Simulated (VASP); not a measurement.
# Ni (C2/c) in VASP: notebook, part 2 of 2

VASP 6.6.1. The steps go on from the part before.

## Step 5: Single point, revPBE (volume scaled by 1.08)

The input, INCAR:

```
SYSTEM = Ni
PREC = Accurate
ENCUT = 520
EDIFF = 1E-6
ISMEAR = -1
SIGMA = 0.1
LREAL = .False.
LASPH = .True.
NELM = 60
ALGO = Normal
ISIF = 2
LWAVE = .False.
LCHARG = .False.
GGA = RE
NBANDS = 17
```

The input, KPOINTS:

```
regular mesh
0
Gamma
  17 17 16
  0 0 0
```

The input, POSCAR:

```
Ni
1.0
   -3.0430902882      3.0434257606      1.2574490542
    3.0434257606     -3.0430902882      1.2574490542
    1.5852610991      1.5852610991     -1.2568346359
Ni
2
Direct
    0.0000209121      0.9999790879      0.0000000000
    0.7499790879      0.2500209121      0.5000000000
```

Potentials or basis: VASP PAW PBE potentials, release 64 (Ni).

Command:

```bash
cat potpaw_PBE.64/Ni/POTCAR > POTCAR
mpirun -np 1 vasp_std > vasp.out
```

OUTCAR:

```text
SYSTEM = Ni
   PREC = Accurate
   ENCUT = 520
   EDIFF = 1E-6
   ISMEAR = -1
   LREAL = .False.
   LASPH = .True.
   NELM = 60
   ISIF = 2
   GGA = RE

 ion  position               nearest neighbor table
   1  0.000  1.000  0.000-   2 2.51   2 2.51   2 2.51   2 2.51   2 3.07   2 3.07   2 3.07   2 3.07

   2  0.750  0.250  0.500-   1 2.51   1 2.51   1 2.51   1 2.51   1 3.07   1 3.07   1 3.07   1 3.07

  LATTYP: Found a base centered monoclinic cell.
 ALAT       =     2.5148981532
 B/A-ratio  =     3.4226569108
 C/A-ratio  =     1.0219750583
 COS(beta)  =    -0.4888451018

  Lattice vectors:

 A1 = (  -3.0430902882,   3.0434257606,   1.2574490542)
 A2 = (   3.0434257606,  -3.0430902882,   1.2574490542)
 A3 = (   1.5852610991,   1.5852610991,  -1.2568346359)

Analysis of symmetry for initial positions (statically):
=====================================================================
 Subroutine PRICEL returns:
 Original cell was already a primitive cell.

 Routine SETGRP: Setting up the symmetry group for a
[... 166 lines left out ...]
  free energy    TOTEN  =        -9.89464874 eV

  energy without entropy =       -9.70825261  energy(sigma->0) =       -9.80145068

 E-fermi :   7.8660     XC(G=0): -12.5211

 val. band max:        7.8659235128   @ k =  -0.3529  -0.4118   0.3750
 cond. band min:       7.8661493569   @ k =  -0.2353  -0.4118   0.1875
 fundamental gap:      0.0002258440
 Fermi energy:         7.8660393877

 k-point     1 :       0.0000    0.0000    0.0000
  band No.  band energies     occupation
      1      -0.2540      2.00000
      2       3.9852      2.00000
      3       5.9132      2.00000
      4       6.1822      2.00000
      5       6.5244      2.00000
      6       6.5414      2.00000
[... 457 lines left out ...]
      4       6.2076      2.00000
      5       6.4910      2.00000
      6       6.5380      2.00000
[... 9 lines left out ...]
     16      30.4579      0.00000
     17      31.2186      0.00000

 [... further k-points ...]

------------------------ aborting loop because EDIFF is reached ----------------------------------------

  FORCE on cell =-STRESS in cart. coord.  units (eV):
  Direction    XX          YY          ZZ          XY          YZ          ZX
  --------------------------------------------------------------------------------------
  -------------------------------------------------------------------------------------
  Total       -1.7093442     -1.7093442     -1.6367365     -0.0128337     -0.0022798     -0.0022798
  in kB     -112.8506866   -112.8506866   -108.0571345     -0.8472796     -0.1505121     -0.1505131
  external PRESSURE =    -111.2528359 kB  Pullay stress =       0.0000000 kB

 VOLUME and BASIS-vectors are now :
 -----------------------------------------------------------------------------
  energy-cutoff  :      520.00
  volume of cell :       24.27
      direct lattice vectors                 reciprocal lattice vectors
    -3.043090288  3.043425761  1.257449054     0.075460201  0.239757804  0.397588375
     3.043425761 -3.043090288  1.257449054     0.239757804  0.075460201  0.397588375
     1.585261099  1.585261099 -1.256834636     0.315372103  0.315372103 -0.000084138

 POSITION                                       TOTAL-FORCE (eV/Angst)
 -----------------------------------------------------------------------------------
      3.04330     -3.04296      1.25745         0.000847     -0.000847     -0.000000
     -0.72870      2.31430      0.62903        -0.000847      0.000847      0.000000
 -----------------------------------------------------------------------------------
    total drift:                               -0.000000     -0.000000      0.000000

  FREE ENERGIE OF THE ION-ELECTRON SYSTEM (eV)
  ---------------------------------------------------
  free  energy   TOTEN  =        -9.8946487434 eV

  energy  without entropy=       -9.7082526082  energy(sigma->0) =       -9.80145068
```

OSZICAR:

```text
N       E                     dE             d eps       ncg     rms          rms(c)
DAV:   1     0.907205081664E+02    0.90721E+02   -0.92985E+03 43538   0.162E+03
DAV:   2    -0.852691878871E+01   -0.99247E+02   -0.93362E+02 42053   0.252E+02
DAV:   3    -0.116955193789E+02   -0.31686E+01   -0.30882E+01 47523   0.601E+01
DAV:   4    -0.117361431437E+02   -0.40624E-01   -0.40601E-01 52478   0.575E+00
DAV:   5    -0.117370258105E+02   -0.88267E-03   -0.88262E-03 48203   0.761E-01    0.122E+01
DAV:   6    -0.107413866815E+02    0.99564E+00   -0.11362E+01 43437   0.696E+01    0.938E+00
DAV:   7    -0.991816251983E+01    0.82322E+00   -0.26898E+00 43624   0.305E+01    0.197E+00
DAV:   8    -0.989794532438E+01    0.20217E-01   -0.13579E-02 62269   0.145E+00    0.647E-01
DAV:   9    -0.989462147036E+01    0.33239E-02   -0.12469E-03 64741   0.572E-01    0.833E-02
DAV:  10    -0.989464979060E+01   -0.28320E-04   -0.80081E-05 43883   0.995E-02    0.428E-02
DAV:  11    -0.989464877314E+01    0.10175E-05   -0.24951E-06 52790   0.145E-02    0.291E-03
DAV:  12    -0.989464874340E+01    0.29736E-07   -0.16823E-07 23366   0.509E-03
   1 F= -.98946487E+01 E0= -.98014507E+01  d E =-.186396E+00
```

Wall time 14 min (1 thread of Oxide Virtual Turin-like, shared host); peak memory 0.49 GiB.

Results:

| Quantity | Value |
| --- | --- |
| Free energy | -9.8946 eV |
| Pressure | -11.1 GPa |
| Band gap on the k mesh | zero (band 10 reaches 8.03 eV, above the bottom of band 11 at 7.41 eV) |

Stress tensor (GPa, compression positive):
```
-11.29  -0.08  -0.02
 -0.08 -11.29  -0.02
 -0.02  -0.02 -10.81
```

Caveat: the cell differs from its parent crystal (volume scaled by 1.08); the PAW data sets were made with another functional, which shifts forces and pressure a little; the run has no spin polarisation. Spin polarisation is off, so any magnetic state and its effect on volume and gap are missing.

## Step 6: Single point, revPBE (volume scaled by 0.92)

The input, INCAR:

```
SYSTEM = Ni
ALGO = Normal
EDIFF = 1E-6
ENCUT = 520
GGA = RE
ISIF = 2
ISMEAR = -1
LASPH = .TRUE.
LCHARG = .FALSE.
LREAL = .FALSE.
LWAVE = .FALSE.
NBANDS = 17
NELM = 60
PREC = Accurate
SIGMA = 0.1
```

The input, KPOINTS:

```
k-points
0
G
  17 17 16
  0 0 0
```

The input, POSCAR:

```
Ni
1.0
   -2.8847146624      2.8850326754      1.1920059480
    2.8850326754     -2.8847146624      1.1920059480
    1.5027572314      1.5027572314     -1.1914235067
Ni
2
Direct
    0.0000209121      0.9999790879      0.0000000000
    0.7499790879      0.2500209121      0.5000000000
```

Potentials or basis: VASP PAW PBE potentials, release 64 (Ni).

Command:

```bash
cat potpaw_PBE.64/Ni/POTCAR > POTCAR
mpirun -np 1 vasp_std > vasp.out
```

Run time: 13 min. Hardware: 1 thread of Oxide Virtual Turin-like, shared host; peak memory 0.41 GiB.

Results (log left out):

```
Free energy            : -9.8648 eV
Pressure               : 18.4 GPa
Band gap on the k mesh : zero (band 10 reaches 10.31 eV, above the bottom of band 11 at 9.51 eV)
```

Forces in eV/Å, atoms in the order of the input:
```
Ni   0.002 -0.002  0.000
Ni  -0.002  0.002  0.000
```

Stress tensor (GPa, compression positive):
```
18.65  0.35 -0.02
 0.35 18.65 -0.02
-0.02 -0.02 18.04
```

Levels at points of the mesh, in eV from the Fermi level:
| k point | band 8 | band 9 | band 10 | band 11 | band 12 | band 13 |
| --- | --- | --- | --- | --- | --- | --- |
| (0.00, 0.00, 0.00) | -1.41 | -0.61 | -0.59 | -0.57 | -0.02 | 6.00 |
| (0.00, 0.00, 0.50) | -0.59 | 0.06 | 0.06 | 2.48 | 2.48 | 11.19 |

Caveat: the cell differs from its parent crystal (volume scaled by 0.92); the PAW data sets were made with another functional, which shifts forces and pressure a little; the run has no spin polarisation.

## Step 7: Single point, revPBE

This run uses another cell than the first one, of 11.24 Å³/atom, 1.136 times its volume.

The input, INCAR:

```
SYSTEM = Ni
  PREC = Accurate
  ENCUT = 520
  EDIFF = 1E-7
  ISMEAR = -1
  SIGMA = 0.1
  LREAL = .FALSE.
  LASPH = .TRUE.
  NELM = 100
  ALGO = Normal
  ISIF = 2
  LWAVE = .FALSE.
  LCHARG = .FALSE.
  GGA = RE
  NBANDS = 17
```

The input, KPOINTS:

```
regular mesh
0
G
  17 17 16
  0 0 0
```

The input, POSCAR:

```
Ni
1.0
   -2.9660166606      2.9663436363      1.2256011131
    2.9663436363     -2.9660166606      1.2256011131
    1.5451105245      1.5451105245     -1.2250022564
Ni
2
Direct
    0.0000209121      0.9999790879      0.0000000000
    0.7499790879      0.2500209121      0.5000000000
```

Command:

```bash
cat potpaw_PBE.64/Ni/POTCAR > POTCAR
mpirun -np 1 vasp_std > vasp.out
```

It took 22 min on 1 thread of Oxide Virtual Turin-like, shared host; peak memory 0.46 GiB.

The run converged. Its results:

```
Free energy            : -9.9611 eV
Pressure               : 0.2 GPa
Band gap on the k mesh : zero (band 10 reaches 9.08 eV, above the bottom of band 11 at 8.37 eV)
```

Stress tensor (GPa, compression positive):
```
 0.17  0.09 -0.02
 0.09  0.17 -0.02
-0.02 -0.02  0.24
```

Levels at points of the mesh, in eV from the Fermi level:
```tsv
k point	band 8	band 9	band 10	band 11	band 12	band 13
(0.00, 0.00, 0.00)	-1.26	-0.54	-0.51	-0.40	-0.03	5.43
(0.00, 0.00, 0.50)	-0.52	0.05	0.05	2.29	2.29	10.59
```

Caveat: the PAW data sets were made with another functional, which shifts forces and pressure a little; the run has no spin polarisation.

## Step 8: Overview

```tsv
cell	k mesh	gap on the mesh (eV)	pressure (GPa)
a = 4.188, b = 4.188, c = 2.401 Å, angles 97.9, 97.9, 147.4°, 2 atoms	17 × 17 × 16	none	31.4
a = 4.370, b = 4.370, c = 2.505 Å, angles 97.9, 97.9, 147.4°, 2 atoms	15 × 15 × 10	none	0.2
a = 4.428, b = 4.428, c = 2.538 Å, angles 97.9, 97.9, 147.4°, 2 atoms	17 × 17 × 16	none	-6.1
a = 4.484, b = 4.484, c = 2.570 Å, angles 97.9, 97.9, 147.4°, 2 atoms	17 × 17 × 16	none	-11.1
a = 4.250, b = 4.250, c = 2.436 Å, angles 97.9, 97.9, 147.4°, 2 atoms	17 × 17 × 16	none	18.4
a = 4.370, b = 4.370, c = 2.505 Å, angles 97.9, 97.9, 147.4°, 2 atoms	17 × 17 × 16	none	0.2
```

Alike in all rows: task single point; level revPBE; potentials or basis VASP PAW PBE potentials, release 64 (Ni); no spin polarisation; cutoff (eV) 520; smearing fermi-dirac 0.1 eV.

Caveats: the PAW data sets were made with another functional, which shifts forces and pressure a little; the run has no spin polarisation.

Absolute energies hang on the potentials; compare differences alone.
